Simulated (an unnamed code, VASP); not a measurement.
# H3W8C3S16: VASP beside the unnamed code

```
W S C H
1.0
    12.61200    0.00000    0.00000
    -6.30600   10.92231    0.00000
     0.00000    0.00000   18.64000
W S C H
16 32 6 6
Direct
  0.00090 0.00051 0.21818
  0.00085 0.25052 0.21827
  0.00088 0.50051 0.21818
  0.00080 0.75045 0.21824
  0.25088 0.00054 0.21839
  0.25091 0.25050 0.21818
  0.25087 0.50052 0.21817
  0.25087 0.75047 0.21839
  0.50090 0.00054 0.21838
  0.50090 0.25056 0.21823
  0.50086 0.50046 0.21788
  0.50087 0.75047 0.21823
  0.75089 0.00055 0.21818
  0.75089 0.25051 0.21818
  0.75091 0.50051 0.21789
  0.75093 0.75048 0.21788
  0.16749 0.08391 0.30278
  0.16762 0.08378 0.13377
  0.16764 0.33388 0.30270
  0.16748 0.33379 0.13376
  0.16747 0.58370 0.30278
  0.16759 0.58396 0.13377
  0.16736 0.83374 0.30284
  0.16763 0.83388 0.13391
  0.41764 0.08403 0.30286
  0.41750 0.08376 0.13388
  0.41766 0.33413 0.30261
  0.41745 0.33357 0.13358
  0.41765 0.58362 0.30258
  0.41744 0.58396 0.13361
  0.41764 0.83377 0.30285
  0.41749 0.83390 0.13389
  0.66767 0.08392 0.30278
  0.66742 0.08381 0.13377
  0.66774 0.33415 0.30259
  0.66741 0.33360 0.13361
  0.66754 0.58381 0.30181
  0.66755 0.58380 0.13327
  0.66776 0.83373 0.30255
  0.66743 0.83394 0.13363
  0.91752 0.08376 0.30271
  0.91760 0.08391 0.13375
  0.91750 0.33391 0.30273
  0.91757 0.33383 0.13373
  0.91725 0.58363 0.30261
  0.91780 0.58397 0.13359
  0.91727 0.83373 0.30260
  0.91782 0.83395 0.13360
  0.73261 0.71179 0.46872
  0.79536 0.64662 0.46869
  0.73022 0.51871 0.46873
  0.60229 0.45595 0.46869
  0.53952 0.52108 0.46870
  0.60471 0.64900 0.46868
  0.78343 0.81163 0.46793
  0.89521 0.69564 0.46793
  0.77919 0.46784 0.46795
  0.55153 0.35610 0.46792
  0.43968 0.47213 0.46791
  0.55566 0.69980 0.46790
```

Alike in both runs: task single point; functional revPBE; dispersion D3(BJ); k mesh 1 × 1 × 1; occupations gaussian, width 0.03 eV; no spin polarisation.

```csv
,VASP,unnamed code
version,VASP 6.6.1,unnamed code
potentials or method,"VASP PAW PBE potentials, release 64 (W_sv, S, C, H)","scalar-relativistic, plane waves, PAW"
plane-wave cutoff (eV),520,420
valence electrons in the cell,446,446
```

The unnamed code gave:

- rms of the force components (eV/Å): 0.032

What did VASP give for the same quantities?

rms of the force components (eV/Å): 0.036.

VASP's potentials were made for PBE, not for revPBE.

Neither program's run includes spin-orbit coupling.

Run times:

- unnamed code: 11 s of wall time on 8 threads of an Arm Neoverse V2, started by `dft run input.yaml --threads 8 --pin off --max-ram 15360MiB --backend cpu --events-out ev --progress --plain --runs-dir out`.

Each time is that of a single run on a host shared with other jobs, which can slow it. A run may also have computed things that aren't shown. The unnamed code was a development build. These times show the scale of the cost.
